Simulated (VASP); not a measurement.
Here is a VASP 6.6.1 calculation.

INCAR

```
PREC = Accurate ; ENCUT = 520
EDIFF = 1E-6 ; ISMEAR = -1
SIGMA = 0.02 ; LREAL = Auto
LASPH = True ; NELM = 100
ALGO = Normal ; ISIF = 2
LWAVE = False ; LCHARG = True
GGA = PS ; LELF = True
LVHAR = True ; NBANDS = 52
```

The input KPOINTS:

```
Automatic mesh
0
Gamma
  2 2 2
```

Contents of POSCAR:

```
TiSi16
1.0
    0.0000000000      5.4300000000      5.4300000000
    5.4300000000      0.0000000000      5.4300000000
    5.4300000000      5.4300000000      0.0000000000
Si Ti
16 1
Direct
    0.0007627062      0.0016438704      0.0014362559
    0.1241089030      0.1252278481      0.1249958742
    0.0007007596      0.0015842107      0.4954299792
    0.1214712466      0.1218897652      0.6278970226
    0.0006987547      0.4956663386      0.0013613681
    0.1214713969      0.6280967689      0.1217235388
   -0.0123214224      0.5039546054      0.5037909503
    0.1212436613      0.6281242188      0.6278858760
    0.4945710216      0.0016559170      0.0014364246
    0.6271588530      0.1221063838      0.1219401031
    0.5033094603     -0.0121324438      0.5039691231
    0.6271235545      0.1219360207      0.6279271283
    0.5033245399      0.5041475266     -0.0122694125
    0.6271279282      0.6281683393      0.1217290884
    0.5030953987      0.5040267617      0.5037888776
    0.6246786456      0.6246844825      0.6245609620
    0.3744539625      0.3749045561      0.3747447904
```

Potentials or basis: VASP PAW PBE potentials, release 64 (Si, Ti_sv).

Command:

```bash
$ cat potpaw_PBE.64/Si/POTCAR potpaw_PBE.64/Ti_sv/POTCAR > POTCAR
$ mpirun -np 1 vasp_std > vasp.out
```

Question: Estimate the band gap on the k mesh.

Answer: Zero (bands 38 and 39 overlap by 0.41 eV).

Question: Predict the pressure.

Answer: 2.1 GPa.

Forces on the atoms (eV/Å):
```
Si   0.002  0.002  0.002
Si  -0.003  0.002  0.002
Si   0.000 -0.004  0.003
Si   0.001  0.001  0.002
Si   0.000  0.003 -0.003
Si   0.001  0.002  0.000
Si   0.000 -0.003 -0.003
Si  -0.003  0.001  0.001
Si   0.005 -0.004 -0.003
Si   0.001  0.002  0.002
Si  -0.003 -0.001 -0.004
Si   0.000  0.002  0.001
Si  -0.003 -0.005  0.000
Si   0.000  0.002  0.001
Si   0.000  0.000  0.000
Si   0.006  0.003  0.002
Ti  -0.004 -0.003 -0.002
```

Caveat: the k points lie up to 0.50 Å⁻¹ apart; the PAW data sets were made with another functional, which shifts forces and pressure a little.

Time and hardware: the PBEsol single point behind this (17 atoms in its input) took 5.8 min on one MPI rank of Intel Xeon Platinum 8259CL (Skylake/Cascade Lake). The host was shared, so the time is rough.
